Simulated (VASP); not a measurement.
# ZnS (F-43m) in VASP: single point with LDA

Aim: the single point of ZnS with LDA.

Everything below comes from runs of VASP 6.6.1. Logs are shortened: lines on timing, memory, paths and dates and some standing lists are left out, and cuts for length are marked.

### Step 1. The cell of the first run

It takes space group F-43m (No. 216, cubic). Conventional cell: a = 5.297 Å, b = 5.297 Å, c = 5.297 Å, α = 90.00°, β = 90.00°, γ = 90.00°. Zn (site symmetry -43m) has 4 S at 2.29 Å within 3.0 Å. Within 3.0 Å of S (site symmetry -43m) lie 4 Zn at 2.29 Å.

### Step 2. Single point, LDA

File INCAR:

```
ALGO = Normal
EDIFF = 1E-6
ENCUT = 500
GGA = CA
GGA_COMPAT = F
ISIF = 2
ISMEAR = 0
LASPH = T
LCHARG = F
LREAL = F
LWAVE = F
NBANDS = 16
NELM = 120
PREC = Accurate
SIGMA = 0.02
```

File KPOINTS:

```
k-points
0
Gamma
  10 10 10
```

File POSCAR:

```
ZnS
1.0
    0.0000000000      2.6483452488      2.6483452488
    2.6483452488      0.0000000000      2.6483452488
    2.6483452488      2.6483452488      0.0000000000
Zn S
1 1
Direct
    0.0000000000      0.0000000000      0.0000000000
    0.2500000000      0.2500000000      0.2500000000
```

Potentials or basis: VASP PAW LDA potentials, release 64 (Zn, S).

Command:

```sh
> cat potpaw_LDA.64/Zn/POTCAR potpaw_LDA.64/S/POTCAR > POTCAR
> mpirun -np 1 vasp_std > vasp.out
```

OUTCAR:

```text
EDIFF = 1E-6
   ENCUT = 500
   GGA = CA
   ISIF = 2
   ISMEAR = 0
   LASPH = T
   LREAL = F
   NELM = 120
   PREC = Accurate

 ion  position               nearest neighbor table
   1  0.000  0.000  0.000-   2 2.29   2 2.29   2 2.29   2 2.29
   2  0.250  0.250  0.250-   1 2.29   1 2.29   1 2.29   1 2.29

  LATTYP: Found a face centered cubic cell.
 ALAT       =     5.2966904976

  Lattice vectors:

 A1 = (   0.0000000000,   2.6483452488,   2.6483452488)
 A2 = (   2.6483452488,   0.0000000000,   2.6483452488)
 A3 = (   2.6483452488,   2.6483452488,   0.0000000000)

Analysis of symmetry for initial positions (statically):
=====================================================================
 Subroutine PRICEL returns:
 Original cell was already a primitive cell.

 Routine SETGRP: Setting up the symmetry group for a
 face centered cubic supercell.

 Subroutine GETGRP returns: Found 24 space group operations
 (whereof 24 operations were pure point group operations)
 out of a pool of 48 trial point group operations.

The static configuration has the point symmetry T_d .

Analysis of symmetry for dynamics (positions and initial velocities):
=====================================================================
 Subroutine PRICEL returns:
 Original cell was already a primitive cell.

 Routine SETGRP: Setting up the symmetry group for a
 face centered cubic supercell.

 Subroutine GETGRP returns: Found 24 space group operations
 (whereof 24 operations were pure point group operations)
 out of a pool of 48 trial point group operations.

The dynamic configuration has the point symmetry T_d .

 Subroutine INISYM returns: Found 24 space group operations
 (whereof 24 operations are pure point group operations),
 and found     1 'primitive' translations

----------------------------------------------------------------------------------------

                                     Primitive cell

  volume of cell :      37.1496

  direct lattice vectors                    reciprocal lattice vectors
     0.000000000  2.648345249  2.648345249    -0.188797137  0.188797137  0.188797137
     2.648345249  0.000000000  2.648345249     0.188797137 -0.188797137  0.188797137
     2.648345249  2.648345249  0.000000000     0.188797137  0.188797137 -0.188797137

  length of vectors
     3.745325769  3.745325769  3.745325769     0.327006233  0.327006233  0.327006233

  position of ions in fractional coordinates (direct lattice)
     0.000000000  0.000000000  0.000000000
     0.250000000  0.250000000  0.250000000

  ion indices of the primitive-cell ions
   primitive index   ion index
                 1           1
                 2           2

----------------------------------------------------------------------------------------

 KPOINTS: k-points

Automatic generation of k-mesh.
 Grid dimensions read from file:
 generate k-points for:   10   10   10

 Generating k-lattice:

  Cartesian coordinates                     Fractional coordinates (reciprocal lattice)
    -0.018879714  0.018879714  0.018879714     0.100000000  0.000000000  0.000000000
     0.018879714 -0.018879714  0.018879714     0.000000000  0.100000000  0.000000000
     0.018879714  0.018879714 -0.018879714     0.000000000  0.000000000  0.100000000

  Length of vectors
     0.032700623  0.032700623  0.032700623

  Shift w.r.t. Gamma in fractional coordinates (k-lattice)
     0.000000000  0.000000000  0.000000000

 Subroutine IBZKPT returns following result:
 ===========================================

 Found     47 irreducible k-points:

 Following reciprocal coordinates:
            Coordinates               Weight
  0.000000  0.000000  0.000000      1.000000
  0.100000  0.000000  0.000000      8.000000
  0.200000  0.000000  0.000000      8.000000
  0.300000  0.000000  0.000000      8.000000
  0.400000  0.000000  0.000000      8.000000
  0.500000  0.000000  0.000000      4.000000
[... 16 lines left out ...]
  0.300000  0.300000  0.000000      6.000000
  0.400000  0.300000  0.000000     24.000000
 [... further k-points ...]
   k-points           NKPTS =     47   k-points in BZ     NKDIM =     47   number of bands    NBANDS=     16
   number of dos      NEDOS =    301   number of ions     NIONS =      2
   total plane-waves  NPLWV =  21952
   dimension x,y,z NGX =    28 NGY =   28 NGZ =   28
   dimension x,y,z NGXF=    56 NGYF=   56 NGZF=   56
   ions per type =               1   1
   NGX,Y,Z   is equivalent  to a cutoff of  12.43, 12.43, 12.43 a.u.
   NGXF,Y,Z  is equivalent  to a cutoff of  24.86, 24.86, 24.86 a.u.
 SYSTEM =  unknown system
   PREC   = accura    normal or accurate (medium, high low for compatibility)
   ISTART =      0    job   : 0-new  1-cont  2-samecut
   ICHARG =      2    charge: 1-file 2-atom 10-const
   ISPIN  =      1    spin polarized calculation?
   LNONCOLLINEAR =      F non collinear calculations
   LSORBIT =      F    spin-orbit coupling
   LASPH  =      T    aspherical Exc in radial PAW
   ENCUT  =  500.0 eV  36.75 Ry    6.06 a.u.   6.83  6.83  6.83*2*pi/ulx,y,z
   NELM   =    120;   NELMIN=  2; NELMDL= -5     # of ELM steps
   EDIFF  = 0.1E-05   stopping-criterion for ELM
   LREAL  =      F    real-space projection
   EDIFFG = 0.1E-04   stopping-criterion for IOM
   NSW    =      0    number of steps for IOM
   IBRION =     -1    ionic relax: 0-MD 1-quasi-New 2-CG
   NFREE  =      0    steps in history (QN), initial steepest desc. (CG)
   ISIF   =      2    stress and relaxation
   ISYM   =      2    0-nonsym 1-usesym 2-fastsym
   POTIM  = 0.5000    time-step for ionic-motion
   TEBEG  =    0.0;   TEEND  =   0.0 temperature during run
   PSTRESS=    0.0 pullay stress
   NELECT =      18.0000    total number of electrons
   NUPDOWN=      -1.0000    fix difference up-down
   EMIN   =  10.00;   EMAX   =-10.00  energy-range for DOS
   EFERMI =   0.00;   METHOD = LEGACY
   ISMEAR =     0;   SIGMA  =   0.02  broadening in eV -4-tet -1-fermi 0-gaus
   EFERMI_NEDOS =   21; number of points for ismear=-14 and -15
   IALGO  =     38    algorithm
   IMIX   =      4    mixing-type and parameters
     AMIX     =   0.40;   BMIX     =  1.00
     AMIX_MAG =   1.60;   BMIX_MAG =  1.00
  volume/ion in A,a.u.               =      18.57       125.35
  Fermi-wavevector in a.u.,A,eV,Ry     =   1.285823  2.429852 22.495054  1.653340
  Thomas-Fermi vector in A             =   2.417934
   LORBIT       =      0    0 simple, 1 ext, 2 COOP (PROOUT), +10 PAW based schemes
   GGA     = CA    functional components
   LHFCALC =     F    Hartree Fock is set to
   AEXX    =    0.0000 exact exchange contribution
   IVDW    =     0    specifies the selected vdW correction
   LEPSILON=     F    determine dielectric tensor
   LRPA    =     F    only Hartree local field effects (RPA)
 non-spin polarized calculation
 Gauss-broadening in eV      SIGMA  =   0.02
  energy-cutoff  :      500.00
  volume of cell :       37.15
 maximum number of plane-waves:       960
   NGX = 13   NGY = 13   NGZ = 13

 number of electron      18.0000014 magnetization

 Free energy of the ion-electron system (eV)
  ---------------------------------------------------
  ext. energy  EPLUGINS =         0.00000000
  ---------------------------------------------------
  free energy    TOTEN  =        -8.20775454 eV

  energy without entropy =       -8.20775454  energy(sigma->0) =       -8.20775454

 E-fermi :   2.6425     XC(G=0): -10.3167

 val. band max:        2.5139702195   @ k =   0.0000   0.0000   0.0000
 cond. band min:       4.6744730640   @ k =   0.0000   0.0000   0.0000
 fundamental gap:      2.1605028445
 Fermi energy:         2.6425449638

 k-point     1 :       0.0000    0.0000    0.0000
  band No.  band energies     occupation
      1     -11.0341      2.00000
      2      -4.2429      2.00000
      3      -4.2429      2.00000
      4      -4.2429      2.00000
      5      -3.6896      2.00000
      6      -3.6896      2.00000
[... 8 lines left out ...]
     15      14.3402      0.00000
     16      14.3740      0.00000

 k-point     2 :       0.1000    0.0000    0.0000
  band No.  band energies     occupation
      1     -10.9486      2.00000
      2      -4.2462      2.00000
      3      -4.2275      2.00000
      4      -4.2275      2.00000
      5      -3.6912      2.00000
      6      -3.6912      2.00000
[... 8 lines left out ...]
     15      13.8388      0.00000
     16      14.9747      0.00000

 k-point     3 :       0.2000    0.0000    0.0000
  band No.  band energies     occupation
      1     -10.7116      2.00000
      2      -4.2363      2.00000
      3      -4.1896      2.00000
      4      -4.1896      2.00000
      5      -3.6916      2.00000
      6      -3.6916      2.00000
[... 8 lines left out ...]
     15      13.3800      0.00000
     16      14.9254      0.00000

 k-point     4 :       0.3000    0.0000    0.0000
  band No.  band energies     occupation
      1     -10.3863      2.00000
      2      -4.1547      2.00000
      3      -4.1495      2.00000
      4      -4.1495      2.00000
      5      -3.6821      2.00000
      6      -3.6821      2.00000
[... 8 lines left out ...]
     15      13.7768      0.00000
     16      14.3421      0.00000
[... 324 lines left out ...]
 k-point    22 :      -0.2000    0.2000    0.0000
  band No.  band energies     occupation
      1     -10.2763      2.00000
      2      -4.1533      2.00000
      3      -4.1209      2.00000
      4      -4.1166      2.00000
      5      -3.7161      2.00000
      6      -3.6462      2.00000
[... 8 lines left out ...]
     15      15.5107      0.00000
     16      17.2175      0.00000

 k-point    23 :       0.3000    0.3000    0.0000
  band No.  band energies     occupation
      1     -10.1685      2.00000
      2      -4.3277      2.00000
      3      -4.0204      2.00000
      4      -4.0204      2.00000
      5      -3.7300      2.00000
      6      -3.6322      2.00000
[... 8 lines left out ...]
     15      15.4429      0.00000
     16      19.4177      0.00000

 k-point    24 :       0.4000    0.3000    0.0000
  band No.  band energies     occupation
      1      -9.9338      2.00000
      2      -4.2954      2.00000
      3      -3.9700      2.00000
      4      -3.9627      2.00000
      5      -3.6681      2.00000
      6      -3.6233      2.00000
[... 8 lines left out ...]
     15      16.0175      0.00000
     16      18.6399      0.00000

 [... further k-points ...]

------------------------ aborting loop because EDIFF is reached ----------------------------------------

  FORCE on cell =-STRESS in cart. coord.  units (eV):
  Direction    XX          YY          ZZ          XY          YZ          ZX
  --------------------------------------------------------------------------------------
  -------------------------------------------------------------------------------------
  Total        0.0530234      0.0530234      0.0530234      0.0000000      0.0000000      0.0000000
  in kB        2.2867820      2.2867820      2.2867820      0.0000000      0.0000000      0.0000000
  external PRESSURE =       2.2867820 kB  Pullay stress =       0.0000000 kB

 VOLUME and BASIS-vectors are now :
 -----------------------------------------------------------------------------
  energy-cutoff  :      500.00
  volume of cell :       37.15
      direct lattice vectors                 reciprocal lattice vectors
     0.000000000  2.648345249  2.648345249    -0.188797137  0.188797137  0.188797137
     2.648345249  0.000000000  2.648345249     0.188797137 -0.188797137  0.188797137
     2.648345249  2.648345249  0.000000000     0.188797137  0.188797137 -0.188797137

 POSITION                                       TOTAL-FORCE (eV/Angst)
 -----------------------------------------------------------------------------------
      0.00000      0.00000      0.00000        -0.000000     -0.000000     -0.000000
      1.32417      1.32417      1.32417         0.000000      0.000000      0.000000
 -----------------------------------------------------------------------------------
    total drift:                                0.000001      0.000001      0.000001

  FREE ENERGIE OF THE ION-ELECTRON SYSTEM (eV)
  ---------------------------------------------------
  free  energy   TOTEN  =        -8.2077545384 eV

  energy  without entropy=       -8.2077545384  energy(sigma->0) =       -8.20775454
```

It used 24 s of CPU time on 1 thread of Intel Xeon 8481C, on a shared host.

Results:

| Item | Value |
| --- | --- |
| Free energy | -8.2078 eV |
| Pressure | 0.2 GPa |
| Band gap on the k mesh | 2.16 eV |
